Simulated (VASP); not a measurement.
A run of VASP 6.6.1 is set up as follows.

INCAR

```
PREC = Accurate ; ENCUT = 520
EDIFF = 1E-6 ; ISMEAR = 0
SIGMA = 0.05 ; LREAL = Auto
LASPH = True ; NELM = 80
ALGO = Normal ; ISIF = 2
LWAVE = False ; LCHARG = False
LDIPOL = True ; IDIPOL = 3
DIPOL = 0.5 0.5 0.314 ; GGA = PE
IVDW = 12 ; NBANDS = 52
```

File KPOINTS:

```
regular mesh
0
Gamma
  6 6 1
```

The input POSCAR:

```
C8N
1.0
    4.9298867130      0.0000000000      0.0000000000
   -0.0081547558      4.4132984516      0.0000000000
    0.0000000000      0.0000000000     23.6150337471
C N
16 2
Direct
    0.3745684085      0.7405378974      0.1693836241
    0.8745684085      0.7405378974      0.1693836241
    0.1243974091      0.6365956441      0.1924179608
    0.6243974091      0.6365956441      0.1924179608
    0.1240513173      0.4291046681      0.2385492690
    0.6240513173      0.4291046681      0.2385492690
    0.3738803179      0.3251624149      0.2615836057
    0.8738803179      0.3251624149      0.2615836057
    0.3735338584      0.1126520408      0.3077166148
    0.8735338584      0.1126520408      0.3077166148
    0.1233638388      0.0072945126      0.3296949545
    0.6233638388      0.0072945126      0.3296949545
    0.1229920122      0.7810454900      0.3756054437
    0.6229920122      0.7810454900      0.3756054437
    0.3728273188      0.6826774530      0.3944535437
    0.8728273188      0.6826774530      0.3944535437
    0.7478273188      0.6826774530      0.5299604430
    0.7478273188      0.6826774530      0.5765409397
```

Potentials or basis: VASP PAW PBE potentials, release 64 (C, N).

Command:

```sh
$ cat potpaw_PBE.64/C/POTCAR potpaw_PBE.64/N/POTCAR > POTCAR
$ mpirun -np 1 vasp_std > vasp.out
```

(1) What does it give for the dispersion energy per atom?

(2) What does it give for the band gap on the k mesh?

(3) What does it give for the largest force?

## Answers

(1) -0.108 eV.

(2) zero (bands 37 and 38 overlap by 0.04 eV).

(3) 2.973 eV/Å.

Caveat: the standard files for N, O and F lose accuracy on very short bonds.

Time and hardware: the PBE+D3(BJ) single point behind this (18 atoms in its input) took 15 min of wall time on one MPI rank of AMD EPYC 9R45 (Zen 5). The host was shared with other jobs.
